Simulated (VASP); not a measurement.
# InO in VASP: elastic constants with PBEsol

Aim: the elastic constants of InO with PBEsol.

All numbers are computed with VASP 6.6.1; they aren't measurements. Logs are shortened: lines on timing, memory, paths and dates and some standing lists are left out, and cuts for length are marked.

## 1. The cell of the first run

The cell holds a slab with vacuum, 4 atoms: a = 3.454 Å, b = 3.454 Å, c = 15.877 Å, α = 90.00°, β = 90.00°, γ = 120.00°.

## 2. Elastic constants, PBEsol

The input, INCAR:

```
PREC = Accurate ; ENCUT = 600
EDIFF = 1E-8 ; ISMEAR = 0
SIGMA = 0.01 ; LREAL = F
LASPH = T ; NELM = 120
ALGO = Normal ; ISIF = 3
LWAVE = F ; LCHARG = F
GGA = PS ; IBRION = 6
NFREE = 2 ; POTIM = 0.015
NSW = 1 ; GGA_COMPAT = F
```

The input, KPOINTS:

```
regular mesh
0
Gamma
  8 8 2
```

The input, POSCAR:

```
InO
1.0
    3.4536138013      0.0000000000      0.0000000000
   -1.7268069007      2.9909172868      0.0000000000
    0.0000000000      0.0000000000     15.8771000000
In O
2 2
Direct
    0.6666666667      0.3333333333      0.4099790000
    0.6666666667      0.3333333333      0.5900210000
    0.0000000000      0.0000000000      0.3601330000
    0.0000000000      0.0000000000      0.6398670000
```

Potentials or basis: VASP PAW PBE potentials, release 64 (In_d, O).

Launch:

```bash
$ cat potpaw_PBE.64/In_d/POTCAR potpaw_PBE.64/O/POTCAR > POTCAR
$ mpirun -np 1 vasp_std > vasp.out
```

OUTCAR:

```text
PREC = Accurate
   ENCUT = 600
   EDIFF = 1E-8
   ISMEAR = 0
   LREAL = F
   LASPH = T
   NELM = 120
   ISIF = 3
   GGA = PS
   IBRION = 6
   NFREE = 2
   POTIM = 0.015
   NSW = 1

 ion  position               nearest neighbor table
   1  0.667  0.333  0.410-   3 2.15   3 2.15   3 2.15   2 2.86
   2  0.667  0.333  0.590-   4 2.15   4 2.15   4 2.15   1 2.86
   3  0.000  0.000  0.360-   1 2.15   1 2.15   1 2.15
   4  0.000  0.000  0.640-   2 2.15   2 2.15   2 2.15

  LATTYP: Found a hexagonal cell.
 ALAT       =     3.4536138013
 C/A-ratio  =     4.5972424577

  Lattice vectors:

 A1 = (   3.4536138013,   0.0000000000,   0.0000000000)
 A2 = (  -1.7268069007,   2.9909172868,   0.0000000000)
 A3 = (   0.0000000000,   0.0000000000,  15.8771000000)

Analysis of symmetry for initial positions (statically):
=====================================================================
 Subroutine PRICEL returns:
 Original cell was already a primitive cell.

 Routine SETGRP: Setting up the symmetry group for a
 hexagonal supercell.

 Subroutine GETGRP returns: Found 12 space group operations
 (whereof 12 operations were pure point group operations)
 out of a pool of 24 trial point group operations.

The static configuration has the point symmetry D_3h.

Analysis of symmetry for dynamics (positions and initial velocities):
=====================================================================
 Subroutine PRICEL returns:
 Original cell was already a primitive cell.

 Routine SETGRP: Setting up the symmetry group for a
 hexagonal supercell.

 Subroutine GETGRP returns: Found 12 space group operations
 (whereof 12 operations were pure point group operations)
 out of a pool of 24 trial point group operations.

The dynamic configuration has the point symmetry D_3h.

 Subroutine INISYM returns: Found 12 space group operations
 (whereof 12 operations are pure point group operations),
 and found     1 'primitive' translations

----------------------------------------------------------------------------------------

[... 339 lines left out ...]
  free energy    TOTEN  =       -20.78130523 eV

  energy without entropy =      -20.78130523  energy(sigma->0) =      -20.78130523

 E-fermi :  -1.7619     XC(G=0):  -4.9268

 val. band max:       -1.8060594522   @ k =   0.3750   0.2500   0.0000
 cond. band min:      -1.4215084758   @ k =   0.0000   0.0000   0.5000
 fundamental gap:      0.3845509763
 Fermi energy:        -1.7618894827

 k-point     1 :       0.0000    0.0000    0.0000
  band No.  band energies     occupation
      1     -19.3473      2.00000
      2     -19.2762      2.00000
      3     -15.2189      2.00000
      4     -15.2189      2.00000
      5     -15.1652      2.00000
      6     -15.1652      2.00000
[... 540 lines left out ...]
  FREE ENERGIE OF THE ION-ELECTRON SYSTEM (eV)
  ---------------------------------------------------
  free  energy   TOTEN  =       -20.7813052342 eV

  energy  without entropy=      -20.7813052342  energy(sigma->0) =      -20.78130523

 INTERNAL STRAIN TENSORS FROM STRAINED CELLS
 ============================================

 INTERNAL STRAIN TENSOR FOR ION    1 for displacements in x,y,z  (eV/Angst):
          X           Y           Z          XY          YZ          ZX
  --------------------------------------------------------------------------------
  x     0.00000    -0.00000    -0.00000    -5.90513     0.00000    -5.60925
  y    -5.92677     5.94601     0.00000    -0.00014    -5.56660     0.00005
  z    -8.47057    -8.46938     5.61409     0.00039    -0.00308     0.00067

 INTERNAL STRAIN TENSORS FROM DISPLACED ATOMS
 ============================================

 INTERNAL STRAIN TENSOR FOR ION    1 for displacements in x,y,z  (eV/Angst):
          X           Y           Z          XY          YZ          ZX
  --------------------------------------------------------------------------------
  x     0.00000    -0.00000     0.00000    -5.90382     0.00000    -5.61469
  y    -5.90382     5.90382    -0.00000    -0.00000    -5.61469     0.00000
  z    -8.45003    -8.45003     5.54643     0.00000     0.00000     0.00000

 INTERNAL STRAIN TENSOR FOR ION    4 for displacements in x,y,z  (eV/Angst):
          X           Y           Z          XY          YZ          ZX
  --------------------------------------------------------------------------------
  x    -0.00000     0.00000    -0.00000     5.91060     0.00000    -7.38316
  y     5.91060    -5.91060     0.00000     0.00000    -7.38318     0.00000
  z    -8.28005    -8.28005    -6.83875     0.00000     0.00000     0.00000

 Eigenvectors and eigenvalues of the dynamical matrix
 ----------------------------------------------------

   1 f  =   11.810531 THz    74.207755 2PiTHz  393.956912 cm-1    48.844410 meV
             X         Y         Z           dx          dy          dz
      1.726807  0.996972  6.509278    -0.141165    0.184888   -0.000000
      1.726807  0.996972  9.367822     0.141165   -0.184888    0.000000
      0.000000  0.000000  5.717868     0.405226   -0.530736    0.000000
      0.000000  0.000000 10.159232    -0.405226    0.530736   -0.000000
[... 71 lines left out ...]
  12 f/i=    0.007461 THz     0.046880 2PiTHz    0.248877 cm-1     0.030857 meV
             X         Y         Z           dx          dy          dz
      1.726807  0.996972  6.509278     0.000000    0.000000   -0.662285
      1.726807  0.996972  9.367822     0.000000    0.000000   -0.662285
      0.000000  0.000000  5.717868     0.000000    0.000000   -0.247748
      0.000000  0.000000 10.159232     0.000000    0.000000   -0.247748

--------------------------------------------------------------------------------------------------------

 ELASTIC MODULI CONTR FROM IONIC RELAXATION (kBar)
 Direction    XX          YY          ZZ          XY          YZ          ZX
 --------------------------------------------------------------------------------
 XX        -257.2681    -85.8414   -128.3481      0.0000      0.0000      0.0000
 YY         -85.8414   -257.2681   -128.3481      0.0000     -0.0000      0.0000
 ZZ        -128.3481   -128.3481   -460.2304      0.0000      0.0000     -0.0000
 XY           0.0000      0.0000      0.0000    -85.7134      0.0000     -0.0000
 YZ           0.0000     -0.0000      0.0000      0.0000   -164.3129      0.0000
 ZX           0.0000     -0.0000     -0.0000      0.0000      0.0000   -164.3121
 --------------------------------------------------------------------------------

 TOTAL ELASTIC MODULI (kBar)
 Direction    XX          YY          ZZ          XY          YZ          ZX
 --------------------------------------------------------------------------------
 XX         626.9763    251.1791     -6.0049     -0.0000      0.0000      0.0000
 YY         251.1791    626.9763     -6.0049     -0.0000     -0.0000      0.0000
 ZZ          -6.0049     -6.0049     -7.9624      0.0000      0.0000     -0.0000
 XY          -0.0000     -0.0000      0.0000    187.8986      0.0000     -0.0000
 YZ           0.0000     -0.0000      0.0000      0.0000      4.2861     -0.0000
 ZX           0.0000     -0.0000     -0.0000      0.0000     -0.0000      4.2866
 --------------------------------------------------------------------------------
```

stdout:

```text
POSCAR found type information on POSCAR InO
 POSCAR found :  2 types and       4 ions
 scaLAPACK will be used
 -----------------------------------------------------------------------------
|                                                                             |
|                                                                             |
|     You enforced a specific xc type in the INCAR file but a different       |
|     I HOPE YOU KNOW WHAT YOU ARE DOING!                                     |
[... 40 lines left out ...]
 Finite differences progress:
 bond charge predicted
 Finite differences progress:
 bond charge predicted
 Finite differences progress:
 bond charge predicted
 Finite differences progress:
 bond charge predicted
 Finite differences progress:
 bond charge predicted
 Finite differences progress:
 bond charge predicted
 Finite differences progress:
```

Wall time 2.2 h (1 thread of Intel Xeon 8259CL, shared host); peak memory 0.68 GiB.

What came out:

- Voigt bulk modulus: 17 GPa
- Highest phonon frequency at Γ, LO-TO splitting left out: 394 cm⁻¹

Phonon frequencies in cm⁻¹ (negative: imaginary):
| q point | frequencies |
| --- | --- |
| (0.000, 0.000, 0.000) | 0 0 0 42 42 132 361 391 392 392 394 394 |

Elastic tensor in Voigt notation (GPa, in the Cartesian axes of the cell as first typed):
```
61 23 -2  0  0  0
23 61 -2  0  0  0
-2 -2 -2  0  0  0
 0  0  0  0  0  0
 0  0  0  0  0  0
 0  0  0  0  0 19
```

Clamped-ion elastic tensor (GPa):
```
86 32 11  0  0  0
32 86 11  0  0  0
11 11 44  0  0  0
 0  0  0 17  0  0
 0  0  0  0 17  0
 0  0  0  0  0 27
```

Note on the elastic constants: the pressures along x, y and z are −2.0, −2.0 and −1.1 GPa, from OUTCAR's first "in kB" line. By the convention of its IBRION = 6 tables, VASP leaves the pressure out of the nine constants of the upper-left block (C11, C12, …, C33). The slopes of stress against strain, which give the moduli and decide stability, include it. So each of those nine had the mean of the pressures along its two axes added, and the others, such as C44, are unchanged. For a stress that isn't hydrostatic this is approximate, and the constants may still be off by about 0.97 GPa. That makes C11 61 GPa in place of 63, and the Voigt bulk modulus 17 GPa in place of 19. The table in the OUTCAR excerpt is as VASP printed it.

Caveat: the cell is under stress, which shifts elastic constants; the elastic tensor has a negative eigenvalue, so either the cell is unstable as it stands or the mesh is too thin; the PAW data sets were made with another functional, which shifts forces and pressure a little; spin-orbit coupling is left out, which moves the levels of the heavy elements.
